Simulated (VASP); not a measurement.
# ZnSe (zinc blende type) in VASP: further runs

Aim: see how the results for ZnSe (zinc blende type) move with the level of theory and the settings. Levels: HSE06, PBE, r2SCAN. Tasks: single point.

Program: VASP 6.6.1. These are calculated values, not measurements. Logs are shortened: lines on timing, memory, paths and dates and some standing lists are left out, and cuts for length are marked.

## (1) The cell of the first run

Symmetry: R3m, No. 160, trigonal system. Conventional cell: a = 4.059 Å, b = 4.059 Å, c = 9.942 Å, α = 90.00°, β = 90.00°, γ = 120.00°. Zn (site symmetry 3m) has 4 Se at 2.43 to 2.51 Å within 3.2 Å. Se (site symmetry 3m) has 4 Zn at 2.43 to 2.51 Å within 3.2 Å.

## (2) Single point, HSE06

The input, POSCAR:

```
ZnSe
1.0
    0.0000000000      2.8700000000      2.8700000000
    2.8700000000      0.0000000000      2.8700000000
    2.8700000000      2.8700000000      0.0000000000
Zn Se
1 1
Direct
    0.0060350202      0.0060350202      0.0060350202
    0.2500000000      0.2500000000      0.2500000000
```

The input, INCAR.step1:

```
  ALGO = Normal
  EDIFF = 1E-5
  ENCUT = 520
  GGA = PE
  ISIF = 2
  ISMEAR = -1
  LASPH = True
  LREAL = False
  LWAVE = True
  NBANDS = 16
  NELM = 100
  PREC = Accurate
  SIGMA = 0.05
```

The input, INCAR.step2:

```
  ALGO = Normal
  EDIFF = 1E-6
  ENCUT = 520
  GGA = PE
  HFSCREEN = 0.2079
  ISIF = 2
  ISMEAR = -1
  ISTART = 1
  LASPH = True
  LCHARG = True
  LELF = True
  LHFCALC = True
  LREAL = False
  LVHAR = True
  LWAVE = False
  NBANDS = 16
  NELM = 100
  PREC = Accurate
  PRECFOCK = Normal
  SIGMA = 0.05
```

The input, KPOINTS:

```
k-points
0
Gamma
  4 4 4
```

Potentials or basis: VASP PAW PBE potentials, release 64 (Zn, Se).

Launch:

```console
cat potpaw_PBE.64/Zn/POTCAR potpaw_PBE.64/Se/POTCAR > POTCAR
cp INCAR.step1 INCAR
mpirun -np 1 vasp_std > vasp.out
cp INCAR.step2 INCAR
mpirun -np 1 vasp_std > vasp.out
```

OUTCAR:

```text
EDIFF = 1E-6
   ENCUT = 520
   GGA = PE
   HFSCREEN = 0.2079
   ISIF = 2
   ISMEAR = -1
   ISTART = 1
   LASPH = True
   LHFCALC = True
   LREAL = False
   NELM = 100
   PREC = Accurate
   PRECFOCK = Normal

 ion  position               nearest neighbor table
   1  0.006  0.006  0.006-   2 2.43   2 2.51   2 2.51   2 2.51
   2  0.250  0.250  0.250-   1 2.43   1 2.51   1 2.51   1 2.51

  LATTYP: Found a face centered cubic cell.
 ALAT       =     5.7400000000

  Lattice vectors:

 A1 = (   0.0000000000,   2.8700000000,   2.8700000000)
 A2 = (   2.8700000000,   0.0000000000,   2.8700000000)
 A3 = (   2.8700000000,   2.8700000000,   0.0000000000)

Analysis of symmetry for initial positions (statically):
=====================================================================
 Subroutine PRICEL returns:
 Original cell was already a primitive cell.

 Routine SETGRP: Setting up the symmetry group for a
 face centered cubic supercell.

 Subroutine GETGRP returns: Found  6 space group operations
 (whereof  6 operations were pure point group operations)
 out of a pool of 48 trial point group operations.

The static configuration has the point symmetry C_3v.

Analysis of symmetry for dynamics (positions and initial velocities):
=====================================================================
 Subroutine PRICEL returns:
 Original cell was already a primitive cell.

 Routine SETGRP: Setting up the symmetry group for a
 face centered cubic supercell.

 Subroutine GETGRP returns: Found  6 space group operations
 (whereof  6 operations were pure point group operations)
 out of a pool of 48 trial point group operations.

The dynamic configuration has the point symmetry C_3v.

 Subroutine INISYM returns: Found  6 space group operations
 (whereof  6 operations are pure point group operations),
 and found     1 'primitive' translations

----------------------------------------------------------------------------------------

                                     Primitive cell

  volume of cell :      47.2798

  direct lattice vectors                    reciprocal lattice vectors
     0.000000000  2.870000000  2.870000000    -0.174216028  0.174216028  0.174216028
[... 76 lines left out ...]
   EDIFFG = 0.1E-04   stopping-criterion for IOM
   NSW    =      0    number of steps for IOM
   IBRION =     -1    ionic relax: 0-MD 1-quasi-New 2-CG
   NFREE  =      0    steps in history (QN), initial steepest desc. (CG)
   ISIF   =      2    stress and relaxation
   ISYM   =      3    0-nonsym 1-usesym 2-fastsym
   POTIM  = 0.5000    time-step for ionic-motion
   TEBEG  =    0.0;   TEEND  =   0.0 temperature during run
   PSTRESS=    0.0 pullay stress
   NELECT =      18.0000    total number of electrons
   NUPDOWN=      -1.0000    fix difference up-down
   EMIN   =  10.00;   EMAX   =-10.00  energy-range for DOS
   EFERMI =   0.00;   METHOD = LEGACY
   ISMEAR =    -1;   SIGMA  =   0.05  broadening in eV -4-tet -1-fermi 0-gaus
   EFERMI_NEDOS =   21; number of points for ismear=-14 and -15
   IALGO  =     38    algorithm
   IMIX   =      1    mixing-type and parameters
     AMIX     =   0.40;   BMIX     =  1.00
     AMIX_MAG =   1.60;   BMIX_MAG =  1.00
  volume/ion in A,a.u.               =      23.64       159.53
  Fermi-wavevector in a.u.,A,eV,Ry     =   1.186516  2.242191 19.154572  1.407821
  Thomas-Fermi vector in A             =   2.322687
   LORBIT       =      0    0 simple, 1 ext, 2 COOP (PROOUT), +10 PAW based schemes
   GGA     = PE    functional components
   LHFCALC =     T    Hartree Fock is set to
   PRECFOCK=normal    Normal, Fast or Accurate (Low or Medium for compatibility)
   ENCUT4O =  -1.0   cutoff for four orbital integrals eV
   NKREDX  =     1    reduce k-point grid by
   NKREDY  =     1    reduce k-point grid by
   NKREDZ  =     1    reduce k-point grid by
   AEXX    =    0.2500 exact exchange contribution
   HFSCREEN=    0.2079 screening length (either q_TF or 0.3 A-1)
   HFSCREENC=   0.2079 screening length for correlation (either q_TF or 0.3 A-1)
   ENCUTFOCK=  -1.0 apply spherical cutoff to Coloumb kernel
   IVDW    =     0    specifies the selected vdW correction
   LEPSILON=     F    determine dielectric tensor
   LRPA    =     F    only Hartree local field effects (RPA)
 non-spin polarized calculation
  energy-cutoff  :      520.00
  volume of cell :       47.28
 maximum number of plane-waves:      1287
  NGX = 24; NGY = 24; NGZ = 24

 number of electron      17.9999997 magnetization

 Free energy of the ion-electron system (eV)
  ---------------------------------------------------
  ext. energy  EPLUGINS =         0.00000000
  ---------------------------------------------------
  free energy    TOTEN  =        -7.36866484 eV

  energy without entropy =       -7.36866484  energy(sigma->0) =       -7.36866484

 E-fermi :   1.8168     XC(G=0):  -7.5915

 val. band max:        0.7057675858   @ k =   0.0000   0.0000   0.0000
 cond. band min:       2.9172456248   @ k =   0.0000   0.0000   0.0000
 fundamental gap:      2.2114780390
 Fermi energy:         1.8167663419

 k-point     1 :       0.0000    0.0000    0.0000
  band No.  band energies     occupation
      1     -13.4524      2.00000
      2      -7.4496      2.00000
      3      -7.4136      2.00000
      4      -7.4136      2.00000
      5      -7.1282      2.00000
      6      -7.1282      2.00000
[... 224 lines left out ...]
      3      -7.2732      2.00000
      4      -7.1609      2.00000
      5      -7.1348      2.00000
      6      -6.8196      2.00000
[... 8 lines left out ...]
     15      15.6922      0.00000
     16      15.8884      0.00000

------------------------ aborting loop because EDIFF is reached ----------------------------------------

  FORCE on cell =-STRESS in cart. coord.  units (eV):
  Direction    XX          YY          ZZ          XY          YZ          ZX
  --------------------------------------------------------------------------------------
  -------------------------------------------------------------------------------------
  Total       -0.2557992     -0.2557992     -0.2557992      0.1749550      0.1749550      0.1749550
  in kB       -8.6683017     -8.6683017     -8.6683017      5.9287249      5.9287249      5.9287249
  external PRESSURE =      -8.6683017 kB  Pullay stress =       0.0000000 kB

 VOLUME and BASIS-vectors are now :
 -----------------------------------------------------------------------------
  energy-cutoff  :      520.00
  volume of cell :       47.28
      direct lattice vectors                 reciprocal lattice vectors
     0.000000000  2.870000000  2.870000000    -0.174216028  0.174216028  0.174216028
     2.870000000  0.000000000  2.870000000     0.174216028 -0.174216028  0.174216028
     2.870000000  2.870000000  0.000000000     0.174216028  0.174216028 -0.174216028

 POSITION                                       TOTAL-FORCE (eV/Angst)
 -----------------------------------------------------------------------------------
      0.03464      0.03464      0.03464        -0.198803     -0.198803     -0.198803
      1.43500      1.43500      1.43500         0.198803      0.198803      0.198803
 -----------------------------------------------------------------------------------
    total drift:                               -0.000695     -0.000648     -0.000547

  FREE ENERGIE OF THE ION-ELECTRON SYSTEM (eV)
  ---------------------------------------------------
  free  energy   TOTEN  =        -7.3686648427 eV

  energy  without entropy=       -7.3686648427  energy(sigma->0) =       -7.36866484
```

Run time: 7.9 min. Hardware: 1 thread of Intel Xeon Platinum 8488C (Sapphire Rapids), shared host; peak memory 0.28 GiB.

Results:

```yaml
Free_energy: -7.3687 eV
Pressure: -0.9 GPa
Largest_force: 0.344 eV/Å
Band_gap_on_the_k_mesh: 2.21 eV
```

Forces in eV/Å, atoms in the order of the input:
```
Zn  -0.199 -0.199 -0.199
Se   0.199  0.199  0.199
```

Caveat: the k points lie up to 0.47 Å⁻¹ apart; the PAW data sets were made with another functional, which shifts forces and pressure a little.

## (3) Single point, PBE

The input, INCAR:

```
PREC = Accurate
ENCUT = 500
EDIFF = 1E-6
ISMEAR = -1
SIGMA = 0.1
LREAL = False
LASPH = True
NELM = 120
ALGO = Normal
ISIF = 2
LWAVE = False
LCHARG = False
GGA = PE
NBANDS = 16
GGA_COMPAT = False
```

The input, KPOINTS:

```
regular mesh
0
Gamma
  8 8 8
```

POSCAR: that of step 2 with these lines changed.

```diff
@@ -8,3 +8,3 @@
 Direct
-    0.0060350202      0.0060350202      0.0060350202
+    0.0000000000      0.0000000000      0.0000000000
     0.2500000000      0.2500000000      0.2500000000
```

Potentials or basis: VASP PAW PBE potentials, release 64 (Zn, Se).

Launch:

```console
cat potpaw_PBE.64/Zn/POTCAR potpaw_PBE.64/Se/POTCAR > POTCAR
mpirun -np 1 vasp_std > vasp.out
```

It took 28 s on 1 thread of Intel Xeon (Emerald Rapids), shared host; peak memory 0.18 GiB.

Results (log left out):

```
Free energy            : -6.0324 eV
Pressure               : 0.0 GPa
Band gap on the k mesh : 1.14 eV
```

Levels at points of the mesh, in eV from the valence-band top:
```csv
k point,band 7,band 8,band 9,band 10,band 11,band 12
"(0.00, 0.00, 0.00)",0.00,0.00,0.00,1.14,5.81,5.81
"(0.50, 0.00, 0.00)",-4.99,-0.81,-0.81,2.48,6.39,6.39
"(0.50, 0.50, 0.00)",-4.59,-2.05,-2.05,3.07,3.46,10.47
```

## (4) Single point, r2SCAN

POSCAR is that of step 3.

The input, INCAR.step1:

```
SYSTEM = ZnSe
PREC = Accurate
ENCUT = 550
ISMEAR = -1
SIGMA = 0.02
LREAL = .FALSE.
LASPH = .TRUE.
NELM = 120
NBANDS = 16
GGA = PE
ALGO = Normal
EDIFF = 1E-5
LWAVE = .TRUE.
LCHARG = .FALSE.
GGA_COMPAT = .FALSE.
```

The input, INCAR.step2:

```
SYSTEM = ZnSe
PREC = Accurate
ENCUT = 550
EDIFF = 1E-6
ISMEAR = -1
SIGMA = 0.02
LREAL = .FALSE.
LASPH = .TRUE.
NELM = 120
ALGO = Normal
ISIF = 2
LWAVE = .FALSE.
LCHARG = .FALSE.
METAGGA = R2SCAN
LMIXTAU = .TRUE.
NBANDS = 16
ISTART = 1
GGA_COMPAT = .FALSE.
```

The input, KPOINTS:

```
regular mesh
0
G
  6 6 6
  0 0 0
```

Launch:

```console
cat potpaw_PBE.64/Zn/POTCAR potpaw_PBE.64/Se/POTCAR > POTCAR
cp INCAR.step1 INCAR
mpirun -np 1 vasp_std > vasp.out
cp INCAR.step2 INCAR
mpirun -np 1 vasp_std > vasp.out
```

Wall time 2.5 min (1 thread of Intel Xeon 8481C, shared host); peak memory 0.19 GiB.

The run converged. Its results:

| Property | Result |
| --- | --- |
| Free energy | -24.8920 eV |
| Pressure | -2.3 GPa |
| Band gap on the k mesh | 1.70 eV |

Levels at points of the mesh, in eV from the valence-band top:
```tsv
k point	band 6	band 7	band 8	band 9	band 10	band 11	band 12	band 13
(0.00, 0.00, 0.00)	-6.20	0.00	0.00	0.00	1.70	6.32	6.32	6.32
(0.50, 0.00, 0.00)	-6.06	-5.05	-0.83	-0.83	2.98	6.87	6.87	8.95
(0.50, 0.50, 0.00)	-6.03	-4.62	-2.09	-2.09	3.42	3.87	11.21	11.79
```

Caveat: the PAW data sets were made with another functional, which shifts forces and pressure a little.

## (5) Single point, PBE

The input, INCAR:

```
ALGO = Normal ; EDIFF = 1E-6
ENCUT = 500 ; GGA = PE
GGA_COMPAT = F ; ISIF = 2
ISMEAR = -1 ; LASPH = T
LCHARG = F ; LREAL = F
LWAVE = F ; NBANDS = 16
NELM = 120 ; PREC = Accurate
SIGMA = 0.05
```

The input, KPOINTS:

```
k-points
0
Gamma
  4 4 4
```

POSCAR: that of step 4 with these lines changed.

```diff
@@ -8,3 +8,3 @@
 Direct
-    0.0000000000      0.0000000000      0.0000000000
+    0.0060350202      0.0060350202      0.0060350202
     0.2500000000      0.2500000000      0.2500000000
```

Potentials or basis: VASP PAW PBE potentials, release 64 (Zn, Se).

Launch:

```console
cat potpaw_PBE.64/Zn/POTCAR potpaw_PBE.64/Se/POTCAR > POTCAR
mpirun -np 1 vasp_std > vasp.out
```

OUTCAR:

```text
EDIFF = 1E-6
   ENCUT = 500
   GGA = PE
   ISIF = 2
   ISMEAR = -1
   LASPH = T
   LREAL = F
   NELM = 120
   PREC = Accurate

 ion  position               nearest neighbor table
   1  0.006  0.006  0.006-   2 2.43   2 2.51   2 2.51   2 2.51
   2  0.250  0.250  0.250-   1 2.43   1 2.51   1 2.51   1 2.51

  LATTYP: Found a face centered cubic cell.
 ALAT       =     5.7400000000

  Lattice vectors:

 A1 = (   0.0000000000,   2.8700000000,   2.8700000000)
 A2 = (   2.8700000000,   0.0000000000,   2.8700000000)
 A3 = (   2.8700000000,   2.8700000000,   0.0000000000)

Analysis of symmetry for initial positions (statically):
=====================================================================
 Subroutine PRICEL returns:
 Original cell was already a primitive cell.

 Routine SETGRP: Setting up the symmetry group for a
 face centered cubic supercell.

 Subroutine GETGRP returns: Found  6 space group operations
 (whereof  6 operations were pure point group operations)
 out of a pool of 48 trial point group operations.

The static configuration has the point symmetry C_3v.

Analysis of symmetry for dynamics (positions and initial velocities):
=====================================================================
 Subroutine PRICEL returns:
 Original cell was already a primitive cell.

 Routine SETGRP: Setting up the symmetry group for a
 face centered cubic supercell.

 Subroutine GETGRP returns: Found  6 space group operations
 (whereof  6 operations were pure point group operations)
 out of a pool of 48 trial point group operations.

The dynamic configuration has the point symmetry C_3v.

 Subroutine INISYM returns: Found  6 space group operations
 (whereof  6 operations are pure point group operations),
 and found     1 'primitive' translations

[... 95 lines left out ...]
   EMIN   =  10.00;   EMAX   =-10.00  energy-range for DOS
   EFERMI =   0.00;   METHOD = LEGACY
   ISMEAR =    -1;   SIGMA  =   0.05  broadening in eV -4-tet -1-fermi 0-gaus
   EFERMI_NEDOS =   21; number of points for ismear=-14 and -15
   IALGO  =     38    algorithm
   IMIX   =      4    mixing-type and parameters
     AMIX     =   0.40;   BMIX     =  1.00
     AMIX_MAG =   1.60;   BMIX_MAG =  1.00
  volume/ion in A,a.u.               =      23.64       159.53
  Fermi-wavevector in a.u.,A,eV,Ry     =   1.186516  2.242191 19.154572  1.407821
  Thomas-Fermi vector in A             =   2.322687
   LORBIT       =      0    0 simple, 1 ext, 2 COOP (PROOUT), +10 PAW based schemes
   GGA     = PE    functional components
   LHFCALC =     F    Hartree Fock is set to
   AEXX    =    0.0000 exact exchange contribution
   IVDW    =     0    specifies the selected vdW correction
   LEPSILON=     F    determine dielectric tensor
   LRPA    =     F    only Hartree local field effects (RPA)
 non-spin polarized calculation
  energy-cutoff  :      500.00
  volume of cell :       47.28
 maximum number of plane-waves:      1243
 NGX is ok and might be reduce to    30
   NGX = 15   NGY = 15   NGZ = 15

 number of electron      17.9999997 magnetization

 Free energy of the ion-electron system (eV)
  ---------------------------------------------------
  ext. energy  EPLUGINS =         0.00000000
  ---------------------------------------------------
  free energy    TOTEN  =        -5.95915845 eV

  energy without entropy =       -5.95915744  energy(sigma->0) =       -5.95915794

 E-fermi :   1.9262     XC(G=0):  -9.1346

 val. band max:        1.3638030248   @ k =   0.0000   0.0000   0.0000
 cond. band min:       2.4519462323   @ k =   0.0000   0.0000   0.0000
 fundamental gap:      1.0881432075
 Fermi energy:         1.9262065300

 k-point     1 :       0.0000    0.0000    0.0000
  band No.  band energies     occupation
      1     -11.6960      2.00000
      2      -5.1601      2.00000
      3      -5.1099      2.00000
      4      -5.1099      2.00000
      5      -4.7932      2.00000
      6      -4.7932      2.00000
[... 224 lines left out ...]
      3      -4.9454      2.00000
      4      -4.8218      2.00000
      5      -4.8149      2.00000
      6      -4.5204      2.00000
[... 8 lines left out ...]
     15      14.8602      0.00000
     16      15.2106      0.00000

------------------------ aborting loop because EDIFF is reached ----------------------------------------

  FORCE on cell =-STRESS in cart. coord.  units (eV):
  Direction    XX          YY          ZZ          XY          YZ          ZX
  --------------------------------------------------------------------------------------
  -------------------------------------------------------------------------------------
  Total        0.1149819      0.1149819      0.1149819      0.1780980      0.1780980      0.1780980
  in kB        3.8964063      3.8964063      3.8964063      6.0352302      6.0352302      6.0352302
  external PRESSURE =       3.8964063 kB  Pullay stress =       0.0000000 kB

 VOLUME and BASIS-vectors are now :
 -----------------------------------------------------------------------------
  energy-cutoff  :      500.00
  volume of cell :       47.28
      direct lattice vectors                 reciprocal lattice vectors
     0.000000000  2.870000000  2.870000000    -0.174216028  0.174216028  0.174216028
     2.870000000  0.000000000  2.870000000     0.174216028 -0.174216028  0.174216028
     2.870000000  2.870000000  0.000000000     0.174216028  0.174216028 -0.174216028

 POSITION                                       TOTAL-FORCE (eV/Angst)
 -----------------------------------------------------------------------------------
      0.03464      0.03464      0.03464        -0.196569     -0.196569     -0.196569
      1.43500      1.43500      1.43500         0.196569      0.196569      0.196569
 -----------------------------------------------------------------------------------
    total drift:                               -0.000837     -0.000837     -0.000836

  FREE ENERGIE OF THE ION-ELECTRON SYSTEM (eV)
  ---------------------------------------------------
  free  energy   TOTEN  =        -5.9591584490 eV

  energy  without entropy=       -5.9591574372  energy(sigma->0) =       -5.95915794
```

stdout:

```text
POSCAR found type information on POSCAR ZnSe
 POSCAR found :  2 types and       2 ions
 scaLAPACK will be used
 LDA part: xc-table for (Slater+PW92), standard interpolation
 POSCAR, INCAR and KPOINTS ok, starting setup
 FFT: planning ... GRIDC
 FFT: planning ... GRID_SOFT
 FFT: planning ... GRID
 WAVECAR not read
 entering main loop
```

Run time: 15 s. Hardware: 1 thread of Intel Xeon (Emerald Rapids), shared host; peak memory 0.16 GiB.

Results:

- Free energy: -5.9592 eV
- Pressure: 0.4 GPa
- Largest force: 0.340 eV/Å
- Band gap on the k mesh: 1.09 eV

Forces on the atoms (eV/Å):
```
Zn  -0.197 -0.197 -0.197
Se   0.197  0.197  0.197
```

Caveat: the k points lie up to 0.47 Å⁻¹ apart.

## (6) Summary

```tsv
level	cell	k mesh	cutoff (eV)	smearing	grid for exact exchange (PRECFOCK)	share of exact exchange	screening parameter	gap on the mesh (eV)	pressure (GPa)	largest force (eV/Å)
HSE06	as given, atomic positions A	4 × 4 × 4	520	fermi-dirac 0.05 eV	Normal	0.25	0.2079 1/Å	2.21	-0.9	0.34
PBE	as given, atomic positions B	8 × 8 × 8	500	fermi-dirac 0.1 eV	-	-	-	1.14	0.0	-
r2SCAN	as given, atomic positions B	6 × 6 × 6	550	fermi-dirac 0.02 eV	-	-	-	1.70	-2.3	-
PBE	as given, atomic positions A	4 × 4 × 4	500	fermi-dirac 0.05 eV	-	-	-	1.09	0.4	0.34
```

Alike in all rows: task single point; potentials or basis VASP PAW PBE potentials, release 64 (Zn, Se); no spin polarisation.

Caveats: some runs use coarse meshes; the PAW data sets were made with another functional, which shifts forces and pressure a little (at least some runs).

Total energies depend on the potentials used, so only differences within one code and one set of settings carry meaning.
